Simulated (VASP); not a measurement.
# Li2S (Fm-3m) in VASP: a series of runs, part 2 of 2

VASP 6.6.1. The steps go on from the part before.

### Step 3. Single point, LDA

This run uses another cell than the first one, of 14.37 Å³/atom.

The input, INCAR:

```
ALGO = Normal
EDIFF = 1E-6
ENCUT = 750
GGA = CA
GGA_COMPAT = F
ISIF = 2
ISMEAR = 0
LASPH = T
LCHARG = T
LELF = T
LREAL = F
LVHAR = T
LWAVE = F
NBANDS = 13
NELM = 120
PREC = Accurate
SIGMA = 0.02
```

The input, KPOINTS:

```
k-points
0
Gamma
  8 8 8
```

The input, POSCAR:

```
Li2S
1.0
    0.0000000000      2.7831004923      2.7831004923
    2.7831004923      0.0000000000      2.7831004923
    2.7831004923      2.7831004923      0.0000000000
Li S
2 1
Direct
    0.7500000000      0.7500000000      0.7500000000
    0.2500000000      0.2500000000      0.2500000000
    0.0000000000      0.0000000000      0.0000000000
```

Potentials or basis: VASP PAW LDA potentials, release 64 (Li_sv, S).

Command:

```bash
$ cat potpaw_LDA.64/Li_sv/POTCAR potpaw_LDA.64/S/POTCAR > POTCAR
$ mpirun -np 1 vasp_std > vasp.out
```

OUTCAR:

```text
EDIFF = 1E-6
   ENCUT = 750
   GGA = CA
   ISIF = 2
   ISMEAR = 0
   LASPH = T
   LREAL = F
   NELM = 120
   PREC = Accurate

 ion  position               nearest neighbor table
   1  0.750  0.750  0.750-   3 2.41   3 2.41   3 2.41   3 2.41
   2  0.250  0.250  0.250-   3 2.41   3 2.41   3 2.41   3 2.41
   3  0.000  0.000  0.000-   1 2.41   1 2.41   1 2.41   2 2.41   2 2.41   2 2.41   2 2.41   1 2.41

  LATTYP: Found a face centered cubic cell.
 ALAT       =     5.5662009846

  Lattice vectors:

 A1 = (   0.0000000000,   2.7831004923,   2.7831004923)
 A2 = (   2.7831004923,   0.0000000000,   2.7831004923)
 A3 = (   2.7831004923,   2.7831004923,   0.0000000000)

Analysis of symmetry for initial positions (statically):
=====================================================================
 Subroutine PRICEL returns:
 Original cell was already a primitive cell.

 Routine SETGRP: Setting up the symmetry group for a
 face centered cubic supercell.

 Subroutine GETGRP returns: Found 48 space group operations
 (whereof 48 operations were pure point group operations)
 out of a pool of 48 trial point group operations.

The static configuration has the point symmetry O_h .

Analysis of symmetry for dynamics (positions and initial velocities):
=====================================================================
 Subroutine PRICEL returns:
 Original cell was already a primitive cell.

 Routine SETGRP: Setting up the symmetry group for a
 face centered cubic supercell.

 Subroutine GETGRP returns: Found 48 space group operations
 (whereof 48 operations were pure point group operations)
 out of a pool of 48 trial point group operations.

The dynamic configuration has the point symmetry O_h .

 Subroutine INISYM returns: Found 48 space group operations
 (whereof 48 operations are pure point group operations),
 and found     1 'primitive' translations

[... 125 lines left out ...]
   LEPSILON=     F    determine dielectric tensor
   LRPA    =     F    only Hartree local field effects (RPA)
 non-spin polarized calculation
 Gauss-broadening in eV      SIGMA  =   0.02
  energy-cutoff  :      750.00
  volume of cell :       43.11
 maximum number of plane-waves:      2044
   NGX = 17   NGY = 17   NGZ = 17

 number of electron      11.9999998 magnetization

 Free energy of the ion-electron system (eV)
  ---------------------------------------------------
  ext. energy  EPLUGINS =         0.00000000
  ---------------------------------------------------
  free energy    TOTEN  =       -13.01380342 eV

  energy without entropy =      -13.01380342  energy(sigma->0) =      -13.01380342

 E-fermi :   2.0698     XC(G=0):  -9.0912

 val. band max:        1.8391372570   @ k =   0.0000   0.0000   0.0000
 cond. band min:       4.9552194884   @ k =   0.5000   0.5000   0.0000
 fundamental gap:      3.1160822314
 Fermi energy:         2.0698461058

 k-point     1 :       0.0000    0.0000    0.0000
  band No.  band energies     occupation
      1     -41.2476      2.00000
      2     -41.1841      2.00000
      3      -9.3281      2.00000
      4       1.8391      2.00000
      5       1.8391      2.00000
      6       1.8391      2.00000
      7       6.2702      0.00000
      8       7.8753      0.00000
      9       7.8753      0.00000
     10       7.8753      0.00000
     11      13.1467      0.00000
     12      13.1467      0.00000
     13      14.3188      0.00000
[... 354 lines left out ...]
  band No.  band energies     occupation
      1     -41.2143      2.00000
      2     -41.2142      2.00000
      3      -8.7597      2.00000
      4      -1.0155      2.00000
      5       0.4599      2.00000
      6       0.8057      2.00000
      7       7.6019      0.00000
      8       8.5129      0.00000
      9      10.2711      0.00000
     10      10.9771      0.00000
     11      12.3121      0.00000
     12      13.6849      0.00000
     13      15.5111      0.00000

 [... further k-points ...]

------------------------ aborting loop because EDIFF is reached ----------------------------------------

  FORCE on cell =-STRESS in cart. coord.  units (eV):
  Direction    XX          YY          ZZ          XY          YZ          ZX
  --------------------------------------------------------------------------------------
  -------------------------------------------------------------------------------------
  Total       -0.0178640     -0.0178640     -0.0178640     -0.0000000     -0.0000000      0.0000000
  in kB       -0.6638559     -0.6638559     -0.6638559     -0.0000000     -0.0000000      0.0000000
  external PRESSURE =      -0.6638559 kB  Pullay stress =       0.0000000 kB

 VOLUME and BASIS-vectors are now :
 -----------------------------------------------------------------------------
  energy-cutoff  :      750.00
  volume of cell :       43.11
      direct lattice vectors                 reciprocal lattice vectors
     0.000000000  2.783100492  2.783100492    -0.179655748  0.179655748  0.179655748
     2.783100492  0.000000000  2.783100492     0.179655748 -0.179655748  0.179655748
     2.783100492  2.783100492  0.000000000     0.179655748  0.179655748 -0.179655748

 POSITION                                       TOTAL-FORCE (eV/Angst)
 -----------------------------------------------------------------------------------
      4.17465      4.17465      4.17465         0.000000      0.000000     -0.000000
      1.39155      1.39155      1.39155        -0.000000     -0.000000      0.000000
      0.00000      0.00000      0.00000         0.000000     -0.000000     -0.000000
 -----------------------------------------------------------------------------------
    total drift:                                0.000000      0.000000      0.000000

  FREE ENERGIE OF THE ION-ELECTRON SYSTEM (eV)
  ---------------------------------------------------
  free  energy   TOTEN  =       -13.0138034235 eV

  energy  without entropy=      -13.0138034235  energy(sigma->0) =      -13.01380342
```

OSZICAR:

```text
N       E                     dE             d eps       ncg     rms          rms(c)
DAV:   1     0.527512731312E+02    0.52751E+02   -0.65380E+03   754   0.115E+03
DAV:   2    -0.561832021252E+01   -0.58370E+02   -0.54183E+02   936   0.225E+02
DAV:   3    -0.131654747779E+02   -0.75472E+01   -0.74937E+01  1404   0.521E+01
DAV:   4    -0.133459239917E+02   -0.18045E+00   -0.18040E+00  1010   0.111E+01
DAV:   5    -0.133496087797E+02   -0.36848E-02   -0.36847E-02  1181   0.127E+00    0.405E+00
DAV:   6    -0.130498441701E+02    0.29976E+00   -0.46067E-01   916   0.271E+00    0.298E+00
DAV:   7    -0.130155614254E+02    0.34283E-01   -0.11065E-01  1094   0.145E+00    0.170E+00
DAV:   8    -0.130141684682E+02    0.13930E-02   -0.17849E-02  1075   0.743E-01    0.666E-01
DAV:   9    -0.130138724811E+02    0.29599E-03   -0.58563E-04  1045   0.139E-01    0.449E-01
DAV:  10    -0.130138114702E+02    0.61011E-04   -0.23954E-04   919   0.862E-02    0.474E-02
DAV:  11    -0.130138033609E+02    0.81093E-05   -0.62316E-05   949   0.457E-02    0.709E-02
DAV:  12    -0.130138034235E+02   -0.62506E-07   -0.44680E-06  1004   0.154E-02
   1 F= -.13013803E+02 E0= -.13013803E+02  d E =-.107213E-61
```

Run time: 39 s. Hardware: 1 thread of Intel Xeon 8259CL, shared host; peak memory 0.18 GiB.

What came out:

| Item | Value |
| --- | --- |
| Free energy | -13.0138 eV |
| Pressure | -0.1 GPa |
| Band gap on the k mesh | 3.12 eV (least direct gap 4.43 eV) |

A k mesh can miss the band edges.

### Step 4. Relaxation of cell and atoms, LDA

The input, INCAR:

```
SYSTEM = Li2S
PREC = Accurate
ENCUT = 750
EDIFF = 1E-7
ISMEAR = 0
SIGMA = 0.02
LREAL = .False.
LASPH = .True.
NELM = 120
ALGO = Normal
ISIF = 3
LWAVE = .False.
LCHARG = .False.
GGA = CA
IBRION = 2
NSW = 100
EDIFFG = -0.002
GGA_COMPAT = .False.
NELMIN = 4
```

The input, KPOINTS:

```
regular mesh
0
Gamma
  8 8 8
  0 0 0
```

The input, POSCAR:

```
Li2S
1.0
    0.0000000000      2.8351678400      2.8351678400
    2.8351678400      0.0000000000      2.8351678400
    2.8351678400      2.8351678400      0.0000000000
Li S
2 1
Direct
    0.7500000000      0.7500000000      0.7500000000
    0.2500000000      0.2500000000      0.2500000000
    0.0000000000      0.0000000000      0.0000000000
```

Command:

```bash
$ cat potpaw_LDA.64/Li_sv/POTCAR potpaw_LDA.64/S/POTCAR > POTCAR
$ mpirun -np 1 vasp_std > vasp.out
```

Run time: 78 s. Hardware: 1 thread of Intel Xeon 8259CL, shared host; peak memory 0.18 GiB.

Results (log left out):

```
Free energy                           : -13.0154 eV
Relaxed volume                        : 14.35 Å³/atom
Relaxed cell                          : a = 3.934 Å, b = 3.934 Å, c = 3.934 Å, α = 60.00°, β = 60.00°, γ = 60.00°
Space group after relaxing (to 0.1 Å) : Fm-3m (No. 225)
Energy gained by relaxing             : 6.5 meV/atom
Ionic steps                           : 4
Pressure after relaxing               : 0.0 GPa
Band gap on the k mesh                : 3.12 eV (least direct gap 4.44 eV)
```

Step by step:
```
step  energy change (eV)  largest force (eV/Å)  pressure (GPa)  volume (Å³)
   1              0.0000                0.0000           -2.38        45.58
   2             -0.0160                0.0000           -1.07        44.11
   3             -0.0196                0.0000           -0.05        43.11
   4             -0.0196                0.0000            0.00        43.06
```

Final structure:
```yaml
crystal:
  lattice:
    - [0.00000, 2.78192, 2.78192]
    - [2.78192, 0.00000, 2.78192]
    - [2.78192, 2.78192, 0.00000]
  atoms:
    - { symbol: Li, position: [0.75000, 0.75000, 0.75000] }
    - { symbol: Li, position: [0.25000, 0.25000, 0.25000] }
    - { symbol: S, position: [0.00000, 0.00000, 0.00000] }
```

Levels at points of the mesh, in eV from the valence-band top:
```csv
k point,band 2,band 3,band 4,band 5,band 6,band 7,band 8,band 9,band 10
"(0.00, 0.00, 0.00)",-43.02,-11.17,0.00,0.00,0.00,4.44,6.04,6.04,6.04
"(0.50, 0.00, 0.00)",-43.05,-10.68,-3.18,-0.58,-0.58,6.27,6.40,6.40,8.55
"(0.50, 0.50, 0.00)",-43.04,-10.54,-2.34,-1.62,-1.62,3.12,7.17,11.34,11.34
```

### Step 5. Overview

| task | cell | k mesh | smearing | gap on the mesh (eV) | pressure (GPa) |
| --- | --- | --- | --- | --- | --- |
| single point | a = 4.010 Å, angles 60.0°, 3 atoms | 6 × 6 × 6 | gaussian 0.1 eV | 3.16 | -2.4 |
| single point | a = 3.936 Å, angles 60.0°, 3 atoms | 8 × 8 × 8 | gaussian 0.02 eV | 3.12 | -0.1 |
| relaxation of cell and atoms | relaxed from a = 4.010 Å, angles 60.0°, 3 atoms | 8 × 8 × 8 | gaussian 0.02 eV | 3.12 | 0.0 |

Alike in all rows: level LDA; potentials or basis VASP PAW LDA potentials, release 64 (Li_sv, S); no spin polarisation; cutoff (eV) 750.

Total energies depend on the potentials used, so only differences within one code and one set of settings carry meaning.
